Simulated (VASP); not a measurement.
# ZnClF in VASP: single point with r2SCANh

Aim: the single point of ZnClF with r2SCANh.

Everything below comes from runs of VASP 6.6.1. Logs are shortened: lines on timing, memory, paths and dates and some standing lists are left out, and cuts for length are marked.

## (1) The cell of the first run

The cell holds a slab with vacuum, 3 atoms: a = 3.353 Å, b = 3.353 Å, c = 28.349 Å, α = 90.00°, β = 90.00°, γ = 120.00°.

## (2) Single point, r2SCANh

The input, POSCAR:

```
ZnClF
1.0
    3.3527207072      0.0000000000      0.0000000000
   -1.6763603536      2.9035413042      0.0000000000
    0.0000000000      0.0000000000     28.3494234352
Zn F Cl
1 1 1
Direct
    0.0000000000      0.0000000000      0.3235355701
    0.3333333333      0.6666666667      0.3551859810
    0.6666666667      0.3333333333      0.2736787706
```

The input, INCAR.step1:

```
  ALGO = Normal
  DIPOL = 0.5 0.5 0.317
  EDIFF = 1E-5
  ENCUT = 520
  GGA = PE
  IDIPOL = 3
  ISIF = 2
  ISMEAR = 0
  LASPH = True
  LDIPOL = True
  LREAL = False
  LWAVE = True
  NBANDS = 20
  NELM = 80
  PREC = Accurate
  SIGMA = 0.01
```

The input, INCAR.step2:

```
  AEXX = 0.1
  ALGO = Normal
  DIPOL = 0.5 0.5 0.317
  EDIFF = 1E-6
  ENCUT = 520
  IDIPOL = 3
  ISIF = 2
  ISMEAR = 0
  ISTART = 1
  LASPH = True
  LCHARG = True
  LDIPOL = True
  LELF = True
  LHFCALC = True
  LMIXTAU = True
  LREAL = False
  LVACPOTAV = True
  LVHAR = True
  LWAVE = False
  METAGGA = R2SCAN
  NBANDS = 20
  NELM = 80
  PREC = Accurate
  PRECFOCK = Normal
  SIGMA = 0.01
```

The input, KPOINTS:

```
k-points
0
Gamma
  6 6 1
```

Potentials or basis: VASP PAW PBE potentials, release 64 (Zn, F, Cl).

Launch:

```sh
$ cat potpaw_PBE.64/Zn/POTCAR potpaw_PBE.64/F/POTCAR potpaw_PBE.64/Cl/POTCAR > POTCAR
$ cp INCAR.step1 INCAR
$ mpirun -np 1 vasp_std > vasp.out
$ cp INCAR.step2 INCAR
$ mpirun -np 1 vasp_std > vasp.out
```

OUTCAR:

```text
AEXX = 0.1
   EDIFF = 1E-6
   ENCUT = 520
   ISIF = 2
   ISMEAR = 0
   ISTART = 1
   LASPH = True
   LHFCALC = True
   LREAL = False
   METAGGA = R2SCAN
   NELM = 80
   PREC = Accurate
   PRECFOCK = Normal

 ion  position               nearest neighbor table
   1  0.000  0.000  0.324-   2 2.13   2 2.13   2 2.13   3 2.40   3 2.40   3 2.40
   2  0.333  0.667  0.355-   1 2.13   1 2.13   1 2.13
   3  0.667  0.333  0.274-   1 2.40   1 2.40   1 2.40

  LATTYP: Found a hexagonal cell.
 ALAT       =     3.3527207072
 C/A-ratio  =     8.4556471925

  Lattice vectors:

 A1 = (   3.3527207072,   0.0000000000,   0.0000000000)
 A2 = (  -1.6763603536,   2.9035413042,   0.0000000000)
 A3 = (   0.0000000000,   0.0000000000,  28.3494234352)

Analysis of symmetry for initial positions (statically):
=====================================================================
 Subroutine PRICEL returns:
 Original cell was already a primitive cell.

 Routine SETGRP: Setting up the symmetry group for a
 hexagonal supercell.

 Subroutine GETGRP returns: Found  6 space group operations
 (whereof  6 operations were pure point group operations)
 out of a pool of 24 trial point group operations.

The static configuration has the point symmetry C_3v.

Analysis of symmetry for dynamics (positions and initial velocities):
=====================================================================
 Subroutine PRICEL returns:
 Original cell was already a primitive cell.

 Routine SETGRP: Setting up the symmetry group for a
 hexagonal supercell.

 Subroutine GETGRP returns: Found  6 space group operations
 (whereof  6 operations were pure point group operations)
 out of a pool of 24 trial point group operations.

The dynamic configuration has the point symmetry C_3v.

 Subroutine INISYM returns: Found  6 space group operations
 (whereof  6 operations are pure point group operations),
 and found     1 'primitive' translations

----------------------------------------------------------------------------------------

                                     Primitive cell

  volume of cell :     275.9749

  direct lattice vectors                    reciprocal lattice vectors
     3.352720707  0.000000000  0.000000000     0.298265226  0.172203509  0.000000000
    -1.676360354  2.903541304  0.000000000     0.000000000  0.344407017  0.000000000
     0.000000000  0.000000000 28.349423435     0.000000000  0.000000000  0.035274086

  length of vectors
     3.352720707  3.352720707 28.349423435     0.344407017  0.344407017  0.035274086

  position of ions in fractional coordinates (direct lattice)
     0.000000000  0.000000000  0.323535570
     0.333333333  0.666666667  0.355185981
     0.666666667  0.333333333  0.273678771

  ion indices of the primitive-cell ions
   primitive index   ion index
                 1           1
                 2           2
                 3           3

----------------------------------------------------------------------------------------

 KPOINTS: k-points

Automatic generation of k-mesh.
 Grid dimensions read from file:
 generate k-points for:    6    6    1

 Generating k-lattice:

  Cartesian coordinates                     Fractional coordinates (reciprocal lattice)
     0.049710871  0.028700585  0.000000000     0.166666667  0.000000000  0.000000000
     0.000000000  0.057401170  0.000000000     0.000000000  0.166666667  0.000000000
     0.000000000  0.000000000  0.035274086     0.000000000  0.000000000  1.000000000

  Length of vectors
     0.057401170  0.057401170  0.035274086

  Shift w.r.t. Gamma in fractional coordinates (k-lattice)
     0.000000000  0.000000000  0.000000000

 Subroutine IBZKPT returns following result:
 ===========================================

 Found      7 irreducible k-points:

 Following reciprocal coordinates:
            Coordinates               Weight
  0.000000  0.000000  0.000000      1.000000
  0.166667  0.000000  0.000000      6.000000
  0.333333 -0.000000  0.000000      6.000000
  0.500000 -0.000000  0.000000      3.000000
  0.166667  0.166667  0.000000      6.000000
  0.333333  0.166667  0.000000     12.000000
  0.333333  0.333333  0.000000      2.000000
   k-points           NKPTS =      7   k-points in BZ     NKDIM =     36   number of bands    NBANDS=     20
   number of dos      NEDOS =    301   number of ions     NIONS =      3
   total plane-waves  NPLWV = 169344
   dimension x,y,z NGX =    28 NGY =   28 NGZ =  216
   dimension x,y,z NGXF=    56 NGYF=   56 NGZF=  432
   ions per type =               1   1   1
   NGX,Y,Z   is equivalent  to a cutoff of  13.88, 13.88, 12.67 a.u.
   NGXF,Y,Z  is equivalent  to a cutoff of  27.77, 27.77, 25.33 a.u.
 SYSTEM =  unknown system
   PREC   = accura    normal or accurate (medium, high low for compatibility)
   ISTART =      1    job   : 0-new  1-cont  2-samecut
   ICHARG =      0    charge: 1-file 2-atom 10-const
   ISPIN  =      1    spin polarized calculation?
   LNONCOLLINEAR =      F non collinear calculations
   LSORBIT =      F    spin-orbit coupling
   LASPH  =      T    aspherical Exc in radial PAW
   ENCUT  =  520.0 eV  38.22 Ry    6.18 a.u.   6.23  6.23 52.71*2*pi/ulx,y,z
   NELM   =     80;   NELMIN=  2; NELMDL=  0     # of ELM steps
   EDIFF  = 0.1E-05   stopping-criterion for ELM
   LREAL  =      F    real-space projection
   EDIFFG = 0.1E-04   stopping-criterion for IOM
   NSW    =      0    number of steps for IOM
   IBRION =     -1    ionic relax: 0-MD 1-quasi-New 2-CG
   NFREE  =      0    steps in history (QN), initial steepest desc. (CG)
   ISIF   =      2    stress and relaxation
   ISYM   =      3    0-nonsym 1-usesym 2-fastsym
   POTIM  = 0.5000    time-step for ionic-motion
   TEBEG  =    0.0;   TEEND  =   0.0 temperature during run
   PSTRESS=    0.0 pullay stress
   NELECT =      26.0000    total number of electrons
   NUPDOWN=      -1.0000    fix difference up-down
   EMIN   =  10.00;   EMAX   =-10.00  energy-range for DOS
   EFERMI =   0.00;   METHOD = LEGACY
   ISMEAR =     0;   SIGMA  =   0.01  broadening in eV -4-tet -1-fermi 0-gaus
   EFERMI_NEDOS =   21; number of points for ismear=-14 and -15
   IALGO  =     38    algorithm
   IMIX   =      1    mixing-type and parameters
     AMIX     =   0.40;   BMIX     =  1.00
     AMIX_MAG =   1.60;   BMIX_MAG =  1.00
  volume/ion in A,a.u.               =      91.99       620.79
  Fermi-wavevector in a.u.,A,eV,Ry     =   0.744920  1.407694  7.549944  0.554905
  Thomas-Fermi vector in A             =   1.840385
   LORBIT       =      0    0 simple, 1 ext, 2 COOP (PROOUT), +10 PAW based schemes
   METAGGA = R2SCAN    functional components
   LHFCALC =     T    Hartree Fock is set to
   PRECFOCK=normal    Normal, Fast or Accurate (Low or Medium for compatibility)
   ENCUT4O =  -1.0   cutoff for four orbital integrals eV
   NKREDX  =     1    reduce k-point grid by
   NKREDY  =     1    reduce k-point grid by
   NKREDZ  =     1    reduce k-point grid by
   AEXX    =    0.1000 exact exchange contribution
   HFSCREEN=    0.0000 screening length (either q_TF or 0.3 A-1)
   HFSCREENC=   0.0000 screening length for correlation (either q_TF or 0.3 A-1)
   ENCUTFOCK=  -1.0 apply spherical cutoff to Coloumb kernel
   IVDW    =     0    specifies the selected vdW correction
   LEPSILON=     F    determine dielectric tensor
   LRPA    =     F    only Hartree local field effects (RPA)
 non-spin polarized calculation
 Gauss-broadening in eV      SIGMA  =   0.01
  energy-cutoff  :      520.00
  volume of cell :      275.97
 maximum number of plane-waves:      7449
 NGX is ok and might be reduce to    28
  NGX = 20; NGY = 20; NGZ =160

 number of electron      26.0000011 magnetization

 dipolmoment           0.000000      0.000000     -0.008993 electrons x Angstroem

 Free energy of the ion-electron system (eV)
  ---------------------------------------------------
  ext. energy  EPLUGINS =         0.00000000
  ---------------------------------------------------
  free energy    TOTEN  =       -23.57003823 eV

  energy without entropy =      -23.57003823  energy(sigma->0) =      -23.57003823

 E-fermi :  -6.7753     XC(G=0):  -1.8533

 val. band max:       -6.8846340588   @ k =   0.0000   0.0000   0.0000
 cond. band min:      -1.9392409153   @ k =   0.0000   0.0000   0.0000
 fundamental gap:      4.9453931434
 Fermi energy:        -6.7752878275

 k-point     1 :       0.0000    0.0000    0.0000
  band No.  band energies     occupation
      1     -30.7733      2.00000
      2     -22.2699      2.00000
      3     -13.0662      2.00000
      4     -13.0661      2.00000
      5     -12.8328      2.00000
      6     -12.1613      2.00000
[... 12 lines left out ...]
     19       2.2730      0.00000
     20       2.6052      0.00000

 k-point     2 :       0.1667    0.0000    0.0000
  band No.  band energies     occupation
      1     -30.7397      2.00000
      2     -22.0916      2.00000
      3     -13.0529      2.00000
      4     -12.9885      2.00000
      5     -12.6832      2.00000
      6     -12.2302      2.00000
[... 12 lines left out ...]
     19       2.8207      0.00000
     20       3.0970      0.00000

 k-point     3 :       0.3333   -0.0000    0.0000
  band No.  band energies     occupation
      1     -30.6726      2.00000
      2     -21.6914      2.00000
      3     -12.9418      2.00000
      4     -12.8614      2.00000
      5     -12.5557      2.00000
      6     -12.3235      2.00000
[... 12 lines left out ...]
     19       3.9041      0.00000
     20       4.1848      0.00000

 k-point     4 :       0.5000   -0.0000    0.0000
  band No.  band energies     occupation
      1     -30.6389      2.00000
      2     -21.4632      2.00000
      3     -13.1069      2.00000
      4     -12.8275      2.00000
      5     -12.4139      2.00000
      6     -12.1320      2.00000
[... 12 lines left out ...]
     19       5.6508      0.00000
     20       5.8622      0.00000

 k-point     5 :       0.1667    0.1667    0.0000
  band No.  band energies     occupation
      1     -30.6895      2.00000
      2     -21.7983      2.00000
      3     -12.9378      2.00000
      4     -12.8858      2.00000
      5     -12.5503      2.00000
      6     -12.2860      2.00000
[... 12 lines left out ...]
     19       3.4234      0.00000
     20       4.0745      0.00000

 k-point     6 :       0.3333    0.1667    0.0000
  band No.  band energies     occupation
      1     -30.6393      2.00000
      2     -21.4657      2.00000
      3     -12.9134      2.00000
      4     -12.7855      2.00000
      5     -12.4621      2.00000
      6     -12.2662      2.00000
[... 12 lines left out ...]
     19       5.0354      0.00000
     20       5.2923      0.00000

 k-point     7 :       0.3333    0.3333    0.0000
  band No.  band energies     occupation
      1     -30.6229      2.00000
      2     -21.3462      2.00000
      3     -12.8139      2.00000
      4     -12.6957      2.00000
      5     -12.2920      2.00000
      6     -12.2559      2.00000
[... 12 lines left out ...]
     19       6.6101      0.00000
     20       6.7090      0.00000

------------------------ aborting loop because EDIFF is reached ----------------------------------------

 vacuum level on the upper side and lower side of the slab       (xc-potential included)        -0.252         0.042

  FORCE on cell =-STRESS in cart. coord.  units (eV):
  Direction    XX          YY          ZZ          XY          YZ          ZX
  --------------------------------------------------------------------------------------
  -------------------------------------------------------------------------------------
  Total       -0.0276172     -0.0276172     -0.0893853     -0.0000000      0.0000000      0.0000000
  in kB       -0.1603322     -0.1603322     -0.5189282     -0.0000000      0.0000000      0.0000000
  external PRESSURE =      -0.2798642 kB  Pullay stress =       0.0000000 kB

 VOLUME and BASIS-vectors are now :
 -----------------------------------------------------------------------------
  energy-cutoff  :      520.00
  volume of cell :      275.97
      direct lattice vectors                 reciprocal lattice vectors
     3.352720707  0.000000000  0.000000000     0.298265226  0.172203509  0.000000000
    -1.676360354  2.903541304  0.000000000     0.000000000  0.344407017  0.000000000
     0.000000000  0.000000000 28.349423435     0.000000000  0.000000000  0.035274086

 POSITION                                       TOTAL-FORCE (eV/Angst)
 -----------------------------------------------------------------------------------
      0.00000      0.00000      9.17205        -0.000000     -0.000000      0.036167
     -0.00000      1.93569     10.06932        -0.000000     -0.000000     -0.031085
      1.67636      0.96785      7.75864         0.000000      0.000000     -0.005082
 -----------------------------------------------------------------------------------
    total drift:                               -0.000003      0.000006      0.009642

  FREE ENERGIE OF THE ION-ELECTRON SYSTEM (eV)
  ---------------------------------------------------
  free  energy   TOTEN  =       -23.5700382328 eV

  energy  without entropy=      -23.5700382328  energy(sigma->0) =      -23.57003823

 vacuum level on the upper side and lower side of the slab         1.280         1.452
```

It took 41 min on 1 thread of Intel Xeon 8259CL, shared host; peak memory 0.53 GiB.

What came out:

```
Free energy                            : -23.5700 eV
Largest force                          : 0.036 eV/Å
Band gap on the k mesh                 : 4.95 eV
Ionisation potential of the upper face : 8.16 eV
```

Forces on the atoms (eV/Å):
```
Zn   0.000  0.000  0.036
F    0.000  0.000 -0.031
Cl   0.000  0.000 -0.005
```

Levels at points of the mesh, in eV from the valence-band top:
```tsv
k point	band 10	band 11	band 12	band 13	band 14	band 15	band 16	band 17
(0.00, 0.00, 0.00)	-2.73	-2.14	0.00	0.00	4.95	7.98	8.27	8.60
(0.50, 0.00, 0.00)	-3.50	-2.81	-1.13	-0.56	6.81	9.31	10.74	11.61
```

Caveat: the PAW data sets were made with another functional, which shifts forces and pressure a little.
